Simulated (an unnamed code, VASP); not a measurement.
Two plane-wave programs on Mg3Te

File INCAR:

```
SYSTEM = Mg3Te
PREC = Accurate
ENCUT = 600
EDIFF = 1E-7
ISMEAR = -1
SIGMA = 0.05
LREAL = .False.
LASPH = .True.
NELM = 80
ALGO = Fast
ISIF = 3
LWAVE = .False.
LCHARG = .False.
GGA = PS
IBRION = 2
NSW = 60
EDIFFG = -0.01
```

File KPOINTS:

```
Automatic mesh
0
Gamma
  9 9 9
  0 0 0
```

POSCAR

```
Mg3Te
1.0
   -2.1393600000      2.1393600000      5.2824880000
    2.1393600000     -2.1393600000      5.2824880000
    2.1393600000      2.1393600000     -5.2824880000
Te Mg
1 3
Direct
    0.0000000000      0.0000000000      0.0000000000
    0.2500000000      0.7500000000      0.5000000000
    0.7500000000      0.2500000000      0.5000000000
    0.5000000000      0.5000000000      0.0000000000
```

input.yaml

```yaml
crystal:
  lattice:
    - [-2.13936, 2.13936, 5.282488]
    - [2.13936, -2.13936, 5.282488]
    - [2.13936, 2.13936, -5.282488]
  atoms:
    - { symbol: Te, position: [0.0, 0.0, 0.0] }
    - { symbol: Mg, position: [0.25, 0.75, 0.5] }
    - { symbol: Mg, position: [0.75, 0.25, 0.5] }
    - { symbol: Mg, position: [0.5, 0.5, 0.0] }
hamiltonian:
  xc: pbesol
  pseudopotentials: { kind: paw }
kpoints:
  mp_grid: { grid: [9, 9, 9] }
scf:
  occupations: { method: fermi_dirac, width: 0.05 }
output:
  forces: true
  stress: true
  eigenvalues: true
  write_density: true
  write_potential: true
  elf: true
  volumetric_format: npy
relax:
  f_tol: 0.01
  max_steps: 40
  cell: { stress_tol: 0.05 }
```

Alike in both runs: task relaxation of cell and atoms; functional PBEsol; k mesh 9 × 9 × 9; occupations fermi-dirac, width 0.05 eV; no spin polarisation.

|  | VASP | unnamed code |
| --- | --- | --- |
| version | VASP 6.6.1 | unnamed code |
| potentials or method | VASP PAW PBE potentials, release 64 (Te, Mg) | unnamed-code PAW |
| plane-wave cutoff (eV) | 600 | 420 |
| valence electrons in the cell | 12 | 46 |

VASP gave:

| Item | Value |
| --- | --- |
| gap on the k mesh at the Fermi level, each at its own relaxed structure (eV) | none |
| relaxed volume (Å³/atom) | 23.37 |
| relaxed length of the cell vector where the two differ most in proportion (Å) | 5.932 |

**Question.** Estimate the unnamed code's values.

**Answer.** gap on the k mesh at the Fermi level, each at its own relaxed structure (eV): none; relaxed volume (Å³/atom): 23.38; relaxed length of the cell vector where the two differ most in proportion (Å): 5.935.

VASP's potentials were made for PBE, not for PBEsol. A gap of «none» marks a metal or a gap that the smearing closes. VASP's potentials hold 12 valence electrons a cell and the unnamed code's 46, so a difference there can come from the potentials and not from the codes.

Neither program's run includes spin-orbit coupling. Noted on the unnamed code's run: the plane-wave basis is chosen anew once the cell has moved, so the energies of steps on either side of that aren't comparable.

Cost of the runs:

- unnamed code: 17 s of wall time on 2 threads of an Intel Xeon 6975P-C (Granite Rapids), started by `dft run input.yaml --threads 2 --pin off --max-ram 5632MiB --backend cpu --events-out ev --progress --plain --runs-dir out`.

Each run was timed once on a host shared with other jobs, which can slow it. The unnamed code's time covers its whole relaxation, of 6 steps. The unnamed code was a development build. These times show the scale of the cost.
